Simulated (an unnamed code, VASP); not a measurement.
One calculation of Te, two programs

INCAR

```
  PREC = Accurate
  ENCUT = 520
  EDIFF = 1E-6
  ISMEAR = 0
  SIGMA = 0.01
  LREAL = False
  LASPH = True
  NELM = 60
  ALGO = Normal
  ISIF = 2
  LWAVE = False
  LCHARG = True
  GGA = PE
  LELF = True
  LVHAR = True
  NBANDS = 16
```

The input KPOINTS:

```
Automatic mesh
0
Gamma
  12 12 6
```

File POSCAR:

```
Te
1.0
    4.5226078920      0.0000000000      0.0000000000
   -2.2613039460      3.9166933258      0.0000000000
    0.0000000000      0.0000000000      5.7768053078
Te
3
Direct
    0.7253027604      0.0000000000      0.3333333333
    0.0000000000      0.7253027604      0.6666666667
    0.2746972396      0.2746972396      0.0000000000
```

Input for the unnamed code:

```yaml
crystal:
  lattice:
    - [4.522607892, 0.0, 0.0]
    - [-2.261303946, 3.9166933258, 0.0]
    - [0.0, 0.0, 5.7768053078]
  atoms:
    - { symbol: Te, position: [0.7253027604, 0.0, 0.3333333333] }
    - { symbol: Te, position: [0.0, 0.7253027604, 0.6666666667] }
    - { symbol: Te, position: [0.2746972396, 0.2746972396, 0.0] }
basis:
  ecutwfc: 420
kpoints:
  mp_grid: { grid: [12, 12, 6] }
  band_path: { path: [VBM, CBM], npoints: 2 }
hamiltonian:
  xc: pbe
scf:
  occupations: { method: gaussian, width: 0.01 }
output:
  forces: true
  stress: true
  eigenvalues: true
checkpoint:
  read: start.run
  write: ck
  compress: false
  write_wavefunctions: false
  write_every: 100000
```

Alike in both runs: task single point; functional PBE; k mesh 12 × 12 × 6; occupations gaussian, width 0.01 eV; no spin polarisation.

|  | VASP | unnamed code |
| --- | --- | --- |
| version | VASP 6.6.1 | unnamed code |
| potentials or method | VASP PAW PBE potentials, release 64 (Te) | scalar-relativistic, plane waves, PAW |
| plane-wave cutoff (eV) | 520 | 420 |
| valence electrons in the cell | 18 | 48 |

|  | VASP | unnamed code | unnamed code less VASP |
| --- | --- | --- | --- |
| gap on the k mesh at the Fermi level (eV) | 0.20 | 0.20 | +0.002 |
| least direct gap on the mesh (eV) | 0.37 | 0.38 | +0.018 |
| pressure (GPa) | 1.1 | 1.1 | 0.00 |
| traceless stress, the component that is largest in VASP (GPa) | 0.85 | 0.84 | -0.010 |
| rms of the force components (eV/Å) | 0.006 | 0.001 | -0.0056 |

Atom by atom the forces differ by 0.006 eV/Å (rms over components). VASP's potentials hold 18 valence electrons a cell and the unnamed code's 48, so a difference there can come from the potentials and not from the codes.

Spin-orbit coupling is off throughout.

How long it took:

- unnamed code: 71 s of wall time on 1 thread of an Arm Neoverse V1, started by `dft run input.yaml --threads 1 --pin off --max-ram 2560MiB --backend cpu --events-out ev --progress --plain --runs-dir out`.

Each time is that of a single run on a host shared with other jobs, which can slow it. A run may also have computed things that aren't shown. The unnamed code was a development build.
